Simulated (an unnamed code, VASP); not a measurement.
This is a calculation of Fe3Ge for VASP 6.6.1.

INCAR

```
SYSTEM = Fe3Ge
PREC     = Accurate       ! precision mode
ENCUT    = 520            ! plane-wave cutoff, eV
EDIFF    = 1E-6           ! SCF threshold, eV
ISMEAR   = -1             ! smearing method
SIGMA    = 0.05           ! smearing width, eV
LREAL    = .False.        ! projectors in reciprocal space
LASPH    = .True.         ! aspherical terms in the spheres
NELM     = 150            ! most SCF steps
ALGO     = Normal         ! electronic algorithm
ISIF     = 2              ! what is computed and relaxed
LWAVE    = .False.        ! write WAVECAR
LCHARG   = .False.        ! write CHGCAR
ISPIN    = 2              ! spin polarisation
MAGMOM   = 0 3 3 3        ! initial moments
LORBIT   = 11             ! projections on sites
LMAXMIX  = 4              ! l up to which the mixer works
GGA      = PS             ! functional
NBANDS   = 31             ! bands
```

The input KPOINTS:

```
Automatic mesh
0
Gamma
  7 7 7
  0 0 0
```

POSCAR

```
Fe3Ge
1.0
    3.7086705245      0.0000000000      0.0000000000
    0.0000000000      3.7086705245      0.0000000000
    0.0000000000      0.0000000000      3.7086705245
Ge Fe
1 3
Direct
    0.0000000000      0.0000000000      0.0000000000
    0.5000000000      0.0000000000      0.5000000000
    0.5000000000      0.5000000000      0.0000000000
    0.0000000000      0.5000000000      0.5000000000
```

Potentials or basis: VASP PAW PBE potentials, release 64 (Ge_d, Fe).

Launch:

```console
$ cat potpaw_PBE.64/Ge_d/POTCAR potpaw_PBE.64/Fe/POTCAR > POTCAR
$ mpirun -np 1 vasp_std > vasp.out
```

Task: Translate it to the unnamed code. Potentials there: unnamed-code PAW.

Result: As run (the cutoff follows the program's own potentials):

input.yaml

```yaml
crystal:
  lattice:
    - [3.7086705245, 0.0, 0.0]
    - [0.0, 3.7086705245, 0.0]
    - [0.0, 0.0, 3.7086705245]
  atoms:
    - { symbol: Ge, position: [0.0, 0.0, 0.0] }
    - { symbol: Fe, position: [0.5, 0.0, 0.5], spin: 3.0 }
    - { symbol: Fe, position: [0.5, 0.5, 0.0], spin: 3.0 }
    - { symbol: Fe, position: [0.0, 0.5, 0.5], spin: 3.0 }
hamiltonian:
  xc: pbesol
  pseudopotentials: { kind: paw }
magnetization:
  spin_polarized: true
kpoints:
  mp_grid: { grid: [7, 7, 7] }
scf:
  occupations: { method: fermi_dirac, width: 0.05 }
output:
  forces: true
  stress: true
  eigenvalues: true
```

Potentials or basis: unnamed-code PAW.

Launch:

```bash
$ dft run input.yaml --threads 1 --pin off --max-ram 3584MiB --backend cpu --events-out ev --progress --plain --runs-dir out
```

Both were run:

|  | VASP | unnamed code | unnamed code less VASP |
| --- | --- | --- | --- |
| gap on the k mesh at the Fermi level (eV) | none | none | - |
| pressure (GPa) | -15.8 | -16.0 | -0.22 |
| net moment per atom (μB) | 1.68 | 1.68 | -0.001 |
| size of the moment on the site where the two differ most (μB) | 2.28 | 2.31 | +0.022 |

VASP's potentials were made for PBE, not for PBEsol. Site moments also hang on the region over which each program counts them. A gap of «none» marks a metal or a gap that the smearing closes. VASP's potentials hold 38 valence electrons a cell and the unnamed code's 62, so a difference there can come from the potentials and not from the codes.

Run times:

|  | VASP | unnamed code |
| --- | --- | --- |
| wall time | not given | 5.3 s |
| run on | 1 core | 2 threads |
| processor | AMD EPYC 7R43 (Zen 3) | Arm Neoverse V1 |
| launch command | `mpirun -np 1 vasp_std > vasp.out` | `dft run input.yaml --threads 2 --pin off --max-ram 5632MiB --backend cpu --events-out ev --progress --plain --runs-dir out` |

Each run was timed once on a shared host, so it is rough. A run may also have computed things that aren't shown. The unnamed code was a development build. These times show the scale of the cost.
